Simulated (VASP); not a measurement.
Runs of VASP 6.6.1 on TiO. The typed cell holds 2 atoms: a = 3.055 Å, b = 3.081 Å, c = 3.278 Å, α = 90.52°, β = 89.55°, γ = 121.61°. 

```csv
k mesh,gap on the mesh (eV),pressure (GPa),largest force (eV/Å)
8 × 8 × 6,(b),-40.1,0.35
6 × 6 × 6,0.10,-40.1,0.35
12 × 12 × 8,(a),-40.1,0.35
6 × 6 × 4,0.15,-40.1,0.35
1 × 1 × 1,2.27,-11.2,1.55
```

Alike in all rows: task single point; level PBEsol; potentials or basis VASP PAW PBE potentials, release 64 (Ti_sv, O); no spin polarisation; cell as given; cutoff (eV) 520; smearing gaussian 0.1 eV.

Problem. Fill in the values left out.

Solution. (a) 0.12; (b) 0.37.

Caveats: some runs use coarse meshes; the PAW data sets were made with another functional, which shifts forces and pressure a little.

A k mesh can miss the band edges.

Timing: 5 timed runs behind this (PBEsol single point; inputs of 2 atoms) took 2.6 to 63 s of wall time each (median 15 s), on one MPI rank of Intel Xeon 6975P-C (Granite Rapids). The hosts were shared, so the times are rough.
